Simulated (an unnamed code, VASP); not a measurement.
## AlCu3 in VASP and in the unnamed code

INCAR

```
PREC = Accurate
ENCUT = 520
EDIFF = 1E-6
ISMEAR = 0
SIGMA = 0.15
LREAL = False
LASPH = True
NELM = 80
ALGO = Fast
ISIF = 2
LWAVE = False
LCHARG = True
GGA = CA
LELF = True
LVHAR = True
NBANDS = 26
```

KPOINTS

```
regular mesh
0
Gamma
  14 14 14
```

Contents of POSCAR:

```
AlCu3
1.0
   -0.1094100327      2.6769235681      2.6769235681
    2.6769235681     -0.1094100327      2.6769235681
    2.6769235681      2.6769235681     -0.1094100327
Al Cu
1 3
Direct
    0.0000000000      0.0000000000      0.0000000000
    0.5000000000      0.5000000000      0.5000000000
    0.2500000000      0.2500000000      0.2500000000
    0.7500000000      0.7500000000      0.7500000000
```

Input for the unnamed code:

```yaml
crystal:
  lattice:
    - [-0.1094100327, 2.6769235681, 2.6769235681]
    - [2.6769235681, -0.1094100327, 2.6769235681]
    - [2.6769235681, 2.6769235681, -0.1094100327]
  atoms:
    - { symbol: Al, position: [0.0, 0.0, 0.0] }
    - { symbol: Cu, position: [0.5, 0.5, 0.5] }
    - { symbol: Cu, position: [0.25, 0.25, 0.25] }
    - { symbol: Cu, position: [0.75, 0.75, 0.75] }
basis:
  ecutwfc: 520.0
kpoints:
  mp_grid: { grid: [14, 14, 14] }
hamiltonian:
  xc: lda
  pseudopotentials: { kind: paw, paw: { folder: soft_1 } }
scf:
  occupations: { method: gaussian, width: 0.15 }
output:
  forces: true
  stress: true
  eigenvalues: true
```

Alike in both runs: task single point; functional LDA; k mesh 14 × 14 × 14; occupations gaussian, width 0.15 eV; no spin polarisation.

|  | VASP | unnamed code |
| --- | --- | --- |
| version | VASP 6.6.1 | unnamed code |
| potentials or method | VASP PAW LDA potentials, release 64 (Al, Cu) | scalar-relativistic, plane waves, PAW |
| plane-wave cutoff (eV) | 520 | 520 |
| valence electrons in the cell | 36 | 60 |

|  | VASP | unnamed code | unnamed code less VASP |
| --- | --- | --- | --- |
| gap on the k mesh at the Fermi level (eV) | none | none | - |
| rms of the force components (eV/Å) | 0.021 | 0.023 | +0.0024 |

The unnamed code warns that its potentials were made for another functional, while VASP's fit it. LDA's correlation is that of Perdew and Zunger in VASP and of Perdew and Wang (1992) in the unnamed code. Atom by atom the forces differ by 0.002 eV/Å (rms over components). A gap of «none» marks a metal or a gap that the smearing closes. VASP's potentials hold 36 valence electrons a cell and the unnamed code's 60, so a difference there can come from the potentials and not from the codes.

Time and hardware:

|  | VASP | unnamed code |
| --- | --- | --- |
| wall time | not given | 39 s |
| run on | 1 core | 2 threads |
| processor | Intel Xeon 6975P-C (Granite Rapids) | Arm Neoverse N1 |
| launch command | `mpirun -np 1 vasp_std > vasp.out` | `dft run input.yaml --threads 2 --pin off --max-ram 4096MiB --backend cpu --events-out ev --progress --plain --runs-dir out` |

Each run was timed once on a host shared with other jobs, which can slow it. A run may also have computed things that aren't shown. The unnamed code was a development build.
